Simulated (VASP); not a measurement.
# Mg3ZnSi4P8 (P1) in VASP: a series of runs, part 2 of 2

VASP 6.6.1.

**3. Single point, PBEsol**

Contents of INCAR:

```
PREC = Accurate ; ENCUT = 500
EDIFF = 1E-6 ; ISMEAR = -1
SIGMA = 0.05 ; LREAL = Auto
LASPH = T ; NELM = 120
ALGO = Normal ; ISIF = 2
LWAVE = F ; LCHARG = F
GGA = PS ; NBANDS = 186
ISYM = -1 ; GGA_COMPAT = F
```

Contents of KPOINTS:

```
explicit points
1
Reciprocal
  0.25000000   0.25000000   0.25000000 1
```

Contents of POSCAR:

```
Mg3ZnSi4P8
1.0
   11.2223614863     -0.0000656816     -0.0000141406
   -0.0000656885     11.2211913221     -0.0000141406
   -0.0000119371     -0.0000119358     10.2801591207
Zn Mg Si P
4 12 16 32
Direct
    0.0005720000      0.9996050000      0.0009980000
    0.5016080000      0.7503750000      0.2502590000
    0.2486060000      0.9997290000      0.7500710000
    0.2502760000      0.2499250000      0.5006220000
    0.9989320000      0.5013770000      0.9980310000
    0.4995180000      0.9999600000      0.0008210000
    0.5018730000      0.5011530000      0.9996180000
    0.0005750000      0.2502320000      0.2475490000
    0.9983590000      0.7486320000      0.2511610000
    0.4993780000      0.2502260000      0.2521110000
    0.2504150000      0.4980280000      0.7540300000
    0.7514140000      0.0014950000      0.7483780000
    0.7508130000      0.4991280000      0.7489590000
    0.2516080000      0.7481500000      0.4986890000
    0.7503380000      0.2505200000      0.5000400000
    0.7483800000      0.7500700000      0.5032770000
    0.0065640000      0.0031430000      0.4993880000
    0.0051150000      0.4969700000      0.5029500000
    0.4940600000      0.0007350000      0.4983320000
    0.4972570000      0.5002540000      0.4988210000
    0.2509510000      0.9987640000      0.2505950000
    0.2539480000      0.5000400000      0.2475390000
    0.7500940000      0.9984780000      0.2504290000
    0.7482950000      0.5041620000      0.2508730000
    0.2485260000      0.2437750000      0.9987380000
    0.2498760000      0.7557440000      0.0034250000
    0.7530130000      0.2474560000      0.9982950000
    0.7512710000      0.7551080000      0.9995490000
    0.0065310000      0.2443620000      0.7507490000
    0.0041000000      0.7561070000      0.7515060000
    0.4952340000      0.2469510000      0.7458530000
    0.4961210000      0.7542000000      0.7510360000
    0.1403830000      0.1163180000      0.1207110000
    0.1450230000      0.6253960000      0.1246120000
    0.6463580000      0.1255360000      0.1265830000
    0.6417810000      0.6343230000      0.1293000000
    0.1204150000      0.1246060000      0.6239810000
    0.1071570000      0.6252500000      0.6286170000
    0.6032260000      0.1238470000      0.6215230000
    0.5997620000      0.6247580000      0.6280290000
    0.3551000000      0.3714050000      0.1211600000
    0.3626840000      0.8707240000      0.1332090000
    0.8523450000      0.3781640000      0.1236090000
    0.8613710000      0.8803870000      0.1210980000
    0.3675970000      0.1117400000      0.3783030000
    0.3814090000      0.6103700000      0.3671100000
    0.8752930000      0.1047100000      0.3763730000
    0.8764070000      0.6023760000      0.3797530000
    0.1337360000      0.3905760000      0.3788880000
    0.1260090000      0.8934970000      0.3740930000
    0.6251990000      0.3968150000      0.3762860000
    0.6177270000      0.8903290000      0.3711490000
    0.1246090000      0.3527670000      0.8783100000
    0.1260780000      0.8693500000      0.8776520000
    0.6240100000      0.3501630000      0.8717920000
    0.6250800000      0.8576510000      0.8728620000
    0.3874210000      0.3706320000      0.6189040000
    0.3866350000      0.8806770000      0.6296760000
    0.8997530000      0.3705590000      0.6276380000
    0.8993190000      0.8786350000      0.6233550000
    0.3692870000      0.1370690000      0.8691840000
    0.3727900000      0.6488680000      0.8775350000
    0.8827710000      0.1374100000      0.8793680000
    0.8760630000      0.6495340000      0.8735300000
```

Potentials or basis: VASP PAW PBE potentials, release 64 (Zn, Mg, Si, P).

The run is started by

```sh
cat potpaw_PBE.64/Zn/POTCAR potpaw_PBE.64/Mg/POTCAR potpaw_PBE.64/Si/POTCAR potpaw_PBE.64/P/POTCAR > POTCAR
mpirun -np 1 vasp_std > vasp.out
```

Wall time 9.8 min (1 thread of AMD EPYC 7R13 (Zen 3), shared host); peak memory 1.1 GiB.

It converged, with:

| Property | Result |
| --- | --- |
| Free energy | -327.6938 eV |
| Pressure | 0.0 GPa |
| Largest force | 0.027 eV/Å |
| Band gap on the k mesh | 1.85 eV |

Forces on the atoms (eV/Å):
```
Zn   0.003 -0.013  0.008
Zn   0.003 -0.003  0.011
Zn   0.012  0.007  0.015
Zn  -0.021 -0.003 -0.013
Mg  -0.001  0.000 -0.001
Mg  -0.015 -0.005 -0.008
Mg   0.006 -0.006  0.001
Mg   0.013  0.008  0.016
Mg  -0.010  0.005 -0.004
Mg   0.008 -0.001 -0.015
Mg   0.006 -0.003 -0.003
Mg  -0.012 -0.002 -0.012
Mg   0.002 -0.008  0.000
Mg  -0.016  0.000 -0.001
Mg   0.001  0.000  0.006
Mg  -0.021  0.003 -0.015
Si   0.005 -0.006 -0.006
Si   0.002 -0.008 -0.007
Si   0.012  0.004  0.004
Si   0.016 -0.001 -0.007
Si  -0.003  0.005  0.002
Si  -0.002  0.006  0.006
Si   0.011  0.003  0.010
Si  -0.005 -0.003 -0.004
Si   0.000  0.001  0.001
Si   0.005  0.009 -0.013
Si  -0.016  0.013 -0.005
Si  -0.003  0.011  0.004
Si   0.001  0.006  0.005
Si   0.013  0.015  0.018
Si   0.005 -0.009  0.020
Si   0.010  0.004 -0.013
P    0.011  0.005  0.008
P   -0.003  0.006  0.000
P   -0.007  0.009 -0.001
P    0.015 -0.019 -0.006
P   -0.018 -0.005  0.007
P    0.007  0.006 -0.003
P    0.003 -0.002 -0.005
P   -0.005 -0.003  0.007
P    0.010 -0.005 -0.010
P   -0.005  0.007 -0.006
P    0.007 -0.001  0.008
P   -0.004 -0.010 -0.002
P    0.006 -0.007 -0.004
P   -0.014  0.007  0.007
P   -0.010 -0.003 -0.002
P   -0.002  0.005 -0.013
P   -0.010 -0.001 -0.009
P   -0.004 -0.008  0.011
P    0.001 -0.003  0.004
P    0.007  0.007  0.006
P    0.002  0.010  0.001
P   -0.013 -0.018  0.001
P    0.008 -0.006  0.005
P    0.000 -0.010  0.000
P    0.007  0.011  0.005
P    0.003 -0.008 -0.004
P   -0.004  0.001  0.004
P   -0.006  0.010  0.000
P    0.007  0.004 -0.005
P    0.002 -0.011  0.000
P   -0.004  0.008 -0.006
P    0.007 -0.005 -0.002
```

Stress tensor (GPa, compression positive):
```
 0.04 -0.41 -0.47
-0.41  0.05 -0.47
-0.47 -0.47  0.05
```

Levels at points of the mesh, in eV from the valence-band top:
| k point | band 146 | band 147 | band 148 | band 149 | band 150 | band 151 |
| --- | --- | --- | --- | --- | --- | --- |
| (0.25, 0.25, 0.25) | -0.14 | -0.12 | 0.00 | 1.85 | 2.01 | 2.07 |

Caveat: the PAW data sets were made with another functional, which shifts forces and pressure a little; a shifted mesh leaves out Γ, where band edges can lie. A k mesh can miss the band edges.
